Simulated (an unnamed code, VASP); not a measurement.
Two plane-wave programs on MgO

```
Mg O
1.0
     3.28883    0.00000    0.00000
    -1.64441    2.84821    0.00000
     0.00000    0.00000    5.03226
Mg O
2 2
Direct
  0.37853 0.72250 0.03032
  0.64752 0.28329 0.49715
  0.34097 0.68730 0.37716
  0.63298 0.30692 0.90457
```

Change from the starting cell: all atoms moved at random, sigma 0.1 Å a component; relaxed back.

Alike in both runs: task relaxation of cell and atoms; functional r2SCAN; k mesh 6 × 6 × 4; occupations gaussian, width 0.05 eV; no spin polarisation.

|  | VASP | unnamed code |
| --- | --- | --- |
| version | VASP 6.6.1 | unnamed code |
| potentials or method | VASP PAW PBE potentials, release 64 (Mg, O) | scalar-relativistic, plane waves, PAW |
| plane-wave cutoff (eV) | 600 | 500 |
| valence electrons in the cell | 16 | 32 |

|  | VASP | unnamed code | unnamed code less VASP |
| --- | --- | --- | --- |
| gap on the k mesh at the Fermi level, each at its own relaxed structure (eV) | 4.24 | 4.22 | -0.019 |
| relaxed volume (Å³/atom) | 11.72 | 11.79 | +0.067 |
| relaxed length of the cell vector where the two differ most in proportion (Å) | 3.281 | 3.289 | +0.0073 |

VASP's potentials were made for PBE, not for r2SCAN. VASP's potentials hold 16 valence electrons a cell and the unnamed code's 32, so a difference there can come from the potentials and not from the codes.

Time and hardware:

- unnamed code: 65 s of wall time on 1 thread of an AMD EPYC 7R43 (Zen 3), started by `dft run input.yaml --threads 1 --pin off --max-ram 2560MiB --backend cpu --events-out ev --progress --plain --runs-dir out`.

Each run was timed once on a shared host, so it is rough. The unnamed code's time covers its whole relaxation, of 6 steps. The unnamed code was a development build.
